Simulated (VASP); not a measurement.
# Re in VASP: single point with BLYP

Aim: the single point of Re with BLYP.

All numbers are computed with VASP 6.6.1; they aren't measurements. Logs are shortened: lines on timing, memory, paths and dates and some standing lists are left out, and cuts for length are marked.

### 1 The cell of the first run

The typed cell holds 2 atoms: a = 2.697 Å, b = 2.697 Å, c = 5.110 Å, α = 105.32°, β = 105.32°, γ = 119.98°.

### 2 Single point, BLYP (13.67 Å³/atom)

INCAR

```
PREC = Accurate
ENCUT = 560
EDIFF = 1E-6
ISMEAR = -1
SIGMA = 0.1
LREAL = F
LASPH = T
NELM = 120
ALGO = Normal
ISIF = 2
LWAVE = F
LCHARG = F
GGA = B5
ALDAX = 1.0
AGGAX = 1.0
AGGAC = 1.0
ALDAC = 0.0
NBANDS = 22
GGA_COMPAT = F
```

KPOINTS

```
Automatic mesh
0
Gamma
  16 16 8
```

POSCAR

```
Re
1.0
   -1.8132762854      1.4893180092      1.3292132971
    1.4893180092     -1.8132762854      1.3292132971
    3.3480380954      3.3480380954     -1.9225434732
Re
2
Direct
    0.9582632107      0.0417367893      1.0000000000
    0.7917367893      0.2082632107      0.5000000000
```

Potentials or basis: VASP PAW PBE potentials, release 64 (Re_sv_GW).

On the command line:

```bash
cat potpaw_PBE.64/Re_sv_GW/POTCAR > POTCAR
mpirun -np 1 vasp_std > vasp.out
```

OUTCAR:

```text
PREC = Accurate
   ENCUT = 560
   EDIFF = 1E-6
   ISMEAR = -1
   LREAL = F
   LASPH = T
   NELM = 120
   ISIF = 2
   GGA = B5

 ion  position               nearest neighbor table
   1  0.958  0.042  0.000-   2 2.67   2 2.67   2 2.67   2 2.67   2 2.67   2 2.67
   2  0.792  0.208  0.500-   1 2.67   1 2.67   1 2.67   1 2.67   1 2.67   1 2.67

  Warning from LATTYP: Got some problem with cell dimensions!
  Tried to take original basis but could not verify dimensions!
  LATTYP: Found a base centered monoclinic cell.
 ALAT       =     2.6976155927
 B/A-ratio  =     1.7313710875
 C/A-ratio  =     1.6086591197
 COS(beta)  =    -0.0002614045

  Lattice vectors:

 A1 = (  -1.8132762854,   1.4893180092,   1.3292132971)
 A2 = (   1.4893180092,  -1.8132762854,   1.3292132971)
 A3 = (   3.0240798192,   3.0240798192,   0.7358831210)

Analysis of symmetry for initial positions (statically):
=====================================================================
 Subroutine PRICEL returns:
 Original cell was already a primitive cell.

 Routine SETGRP: Setting up the symmetry group for a
 base centered monoclinic supercell.

 Subroutine GETGRP returns: Found  4 space group operations
 (whereof  2 operations were pure point group operations)
 out of a pool of  4 trial point group operations.

The static configuration has the point symmetry C_2 .
 The point group associated with its full space group is C_2h.

Analysis of symmetry for dynamics (positions and initial velocities):
=====================================================================
 Subroutine PRICEL returns:
 Original cell was already a primitive cell.

 Routine SETGRP: Setting up the symmetry group for a
 base centered monoclinic supercell.

 Subroutine GETGRP returns: Found  4 space group operations
 (whereof  2 operations were pure point group operations)
 out of a pool of  4 trial point group operations.

The dynamic configuration has the point symmetry C_2 .
 The point group associated with its full space group is C_2h.

 Subroutine INISYM returns: Found  4 space group operations
 (whereof  2 operations are pure point group operations),
 and found     1 'primitive' translations

----------------------------------------------------------------------------------------

                                     Primitive cell

  volume of cell :      27.3379

  direct lattice vectors                    reciprocal lattice vectors
    -1.813276285  1.489318009  1.329213297    -0.035268108  0.267524155  0.404465284
     1.489318009 -1.813276285  1.329213297     0.267524155 -0.035268108  0.404465284
[... 78 lines left out ...]
   ICHARG =      2    charge: 1-file 2-atom 10-const
   ISPIN  =      1    spin polarized calculation?
   LNONCOLLINEAR =      F non collinear calculations
   LSORBIT =      F    spin-orbit coupling
   LASPH  =      T    aspherical Exc in radial PAW
   ENCUT  =  560.0 eV  41.16 Ry    6.42 a.u.   5.20  5.20  9.86*2*pi/ulx,y,z
   NELM   =    120;   NELMIN=  2; NELMDL= -5     # of ELM steps
   EDIFF  = 0.1E-05   stopping-criterion for ELM
   LREAL  =      F    real-space projection
   EDIFFG = 0.1E-04   stopping-criterion for IOM
   NSW    =      0    number of steps for IOM
   IBRION =     -1    ionic relax: 0-MD 1-quasi-New 2-CG
   NFREE  =      0    steps in history (QN), initial steepest desc. (CG)
   ISIF   =      2    stress and relaxation
   ISYM   =      2    0-nonsym 1-usesym 2-fastsym
   POTIM  = 0.5000    time-step for ionic-motion
   TEBEG  =    0.0;   TEEND  =   0.0 temperature during run
   PSTRESS=    0.0 pullay stress
   NELECT =      30.0000    total number of electrons
   NUPDOWN=      -1.0000    fix difference up-down
   EMIN   =  10.00;   EMAX   =-10.00  energy-range for DOS
   EFERMI =   0.00;   METHOD = LEGACY
   ISMEAR =    -1;   SIGMA  =   0.10  broadening in eV -4-tet -1-fermi 0-gaus
   EFERMI_NEDOS =   21; number of points for ismear=-14 and -15
   IALGO  =     38    algorithm
   IMIX   =      4    mixing-type and parameters
     AMIX     =   0.40;   BMIX     =  1.00
     AMIX_MAG =   1.60;   BMIX_MAG =  1.00
  volume/ion in A,a.u.               =      13.67        92.24
  Fermi-wavevector in a.u.,A,eV,Ry     =   1.688601  3.190994 38.795305  2.851374
  Thomas-Fermi vector in A             =   2.770878
   LORBIT       =      0    0 simple, 1 ext, 2 COOP (PROOUT), +10 PAW based schemes
   GGA     = B5    functional components
   LHFCALC =     F    Hartree Fock is set to
   AEXX    =    0.0000 exact exchange contribution
   IVDW    =     0    specifies the selected vdW correction
   LEPSILON=     F    determine dielectric tensor
   LRPA    =     F    only Hartree local field effects (RPA)
 non-spin polarized calculation
  energy-cutoff  :      560.00
  volume of cell :       27.34
 maximum number of plane-waves:       836
 NGX is ok and might be reduce to    24

 number of electron      29.9999998 magnetization

 Free energy of the ion-electron system (eV)
  ---------------------------------------------------
  ext. energy  EPLUGINS =         0.00000000
  ---------------------------------------------------
  free energy    TOTEN  =       -24.28436913 eV

  energy without entropy =      -24.23402655  energy(sigma->0) =      -24.25919784

 E-fermi :  14.9594     XC(G=0): -13.9812

 val. band max:       14.9468737152   @ k =  -0.0625  -0.1875   0.2500
 cond. band min:      14.9633856317   @ k =  -0.1250   0.2500   0.1250
 fundamental gap:      0.0165119165
 Fermi energy:        14.9593759652

 k-point     1 :       0.0000    0.0000    0.0000
  band No.  band energies     occupation
      1     -64.4934      2.00000
      2     -64.3155      2.00000
      3     -27.4473      2.00000
      4     -26.0876      2.00000
      5     -26.0855      2.00000
      6     -25.8589      2.00000
[... 589 lines left out ...]
     21      25.9484      0.00000
     22      29.0884      0.00000

 [... further k-points ...]
[... 5 lines left out ...]
  --------------------------------------------------------------------------------------
  -------------------------------------------------------------------------------------
  Total        9.5203872      9.5203872      9.4372143      0.0139027      0.0193281      0.0193282
  in kB      557.9571283    557.9571283    553.0826484      0.8147923      1.1327541      1.1327586
  external PRESSURE =     556.3323017 kB  Pullay stress =       0.0000000 kB

 VOLUME and BASIS-vectors are now :
 -----------------------------------------------------------------------------
  energy-cutoff  :      560.00
  volume of cell :       27.34
      direct lattice vectors                 reciprocal lattice vectors
    -1.813276285  1.489318009  1.329213297    -0.035268108  0.267524155  0.404465284
     1.489318009 -1.813276285  1.329213297     0.267524155 -0.035268108  0.404465284
     3.348038095  3.348038095 -1.922543473     0.160577813  0.160577813  0.039136316

 POSITION                                       TOTAL-FORCE (eV/Angst)
 -----------------------------------------------------------------------------------
     -1.67544      1.35148      1.32921        -0.000070      0.000070      0.000000
      0.54855      2.47553      0.36794         0.000070     -0.000070     -0.000000
 -----------------------------------------------------------------------------------
    total drift:                               -0.000000     -0.000000      0.000000

  FREE ENERGIE OF THE ION-ELECTRON SYSTEM (eV)
  ---------------------------------------------------
  free  energy   TOTEN  =       -24.2843691290 eV

  energy  without entropy=      -24.2340265509  energy(sigma->0) =      -24.25919784
```

OSZICAR:

```text
N       E                     dE             d eps       ncg     rms          rms(c)
DAV:   1     0.267219164305E+03    0.26722E+03   -0.21003E+04 24488   0.151E+03
DAV:   2    -0.158663633443E+02   -0.28309E+03   -0.27151E+03 29608   0.434E+02
DAV:   3    -0.258555350610E+02   -0.99892E+01   -0.98867E+01 29942   0.760E+01
DAV:   4    -0.259864066244E+02   -0.13087E+00   -0.13086E+00 26840   0.867E+00
DAV:   5    -0.259892312764E+02   -0.28247E-02   -0.28246E-02 30244   0.116E+00    0.630E+02
DAV:   6    -0.245161109096E+02    0.14731E+01   -0.22337E+00 26590   0.117E+01    0.194E+02
DAV:   7    -0.242843340443E+02    0.23178E+00   -0.70067E-01 29340   0.613E+00    0.976E+00
DAV:   8    -0.242838357157E+02    0.49833E-03   -0.72500E-03 27540   0.861E-01    0.301E+00
DAV:   9    -0.242842277539E+02   -0.39204E-03   -0.39543E-03 29202   0.628E-01    0.809E-01
DAV:  10    -0.242843571937E+02   -0.12944E-03   -0.28872E-04 27340   0.173E-01    0.846E-02
DAV:  11    -0.242843681493E+02   -0.10956E-04   -0.50022E-06 25002   0.242E-02    0.105E-01
DAV:  12    -0.242843691290E+02   -0.97967E-06   -0.59872E-06 27046   0.223E-02
   1 F= -.24284369E+02 E0= -.24259198E+02  d E =-.503426E-01
```

Wall time 3.5 min (1 thread of AMD EPYC 9R45 (Zen 5), shared host); peak memory 0.39 GiB.

What came out:

```
Free energy            : -24.2844 eV
Pressure               : 55.6 GPa
Band gap on the k mesh : zero (bands 15 and 16 overlap by 3.62 eV)
```

Stress tensor (GPa, compression positive):
```
55.80  0.08  0.11
 0.08 55.80  0.11
 0.11  0.11 55.31
```

Caveat: the cell stands under pressure; the PAW data sets were made with another functional, which shifts forces and pressure a little; spin-orbit coupling is left out, which moves the levels of the heavy elements.
